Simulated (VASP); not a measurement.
The system is ErSc2Sb3.

```
Er Sc Sb
1.0
     4.43498    0.00000    0.00000
    -2.21749    3.84080    0.00000
     0.00000    0.00000   10.74897
Er Sc Sb
1 2 3
Direct
  0.33333 0.66667 0.66284
  0.00000 0.00000 0.99672
  0.66667 0.33333 0.33830
  0.00000 0.00000 0.25061
  0.66667 0.33333 0.59399
  0.33333 0.66667 0.90753
```

The cell was generated, and may not be a known phase.

- Program: VASP 6.6.1
- Task: relaxation of cell and atoms
- Functional: PBE
- Potentials or basis: VASP PAW PBE potentials, release 64 (Er_3, Sc_sv, Sb), 4f in core
- Cutoff: 500 eV
- k mesh: 4 × 4 × 2
- Occupations: gaussian, width 0.2 eV
- Spin: no spin polarisation

At the start: pressure 13.5 GPa; volume 30.52 Å³/atom.

Problem. How do energy, volume and symmetry change on relaxing?

Solution. Over 12 steps the energy falls by 319.3 meV/atom and the volume is 37.67 Å³/atom (+23.5 %); space group P3m1 (No. 156, to 0.1 Å) before and after.

The path:
| step | energy change (eV) | largest force (eV/Å) | pressure (GPa) | volume (Å³) |
| --- | --- | --- | --- | --- |
| 1 | 0.0000 | 2.2648 | 13.52 | 183.10 |
| 2 | -1.3163 | 0.5077 | -4.06 | 260.14 |
| 3 | -1.7463 | 0.7797 | -0.21 | 229.32 |
| 4 | -1.7458 | 0.7910 | -0.04 | 228.33 |
| 5 | -1.7897 | 0.5443 | 0.02 | 227.71 |
| 6 | -1.8331 | 0.8144 | 0.25 | 226.02 |
| 7 | -1.8568 | 0.7276 | 0.15 | 226.27 |
| 8 | -1.8948 | 0.4788 | -0.11 | 227.02 |
| 9 | -1.8967 | 0.4131 | -0.18 | 227.22 |
| 10 | -1.9074 | 0.2581 | -0.05 | 226.43 |
| 11 | -1.9139 | 0.1253 | 0.18 | 225.17 |
| 12 | -1.9158 | 0.0590 | 0.02 | 226.04 |

Final structure:
```
Er Sc Sb
1.0
     4.76848    0.00000    0.00000
    -2.38424    4.12962    0.00000
     0.00000    0.00000   11.47889
Er Sc Sb
1 2 3
Cartesian
  0.0000 2.7531 7.6657
  -2.3842 4.1296 0.0261
  2.3842 1.3765 3.7303
  -2.3842 4.1296 2.8954
  2.3842 1.3765 6.5774
  0.0000 2.7531 10.6721
```

Caveat: the volume moved by over 15 % at a fixed basis, so the end points are rough; the relaxation stopped at a loose force limit of 0.08 eV/Å, so its end isn't a converged minimum.

Cost: the PBE cell relaxation behind this (6 atoms in its input) took 14 min of wall time on one MPI rank of Intel Xeon Platinum 8259CL (Skylake/Cascade Lake). The command was `mpirun -np 1 vasp_std > vasp.out`. The host was shared, so the time is rough.
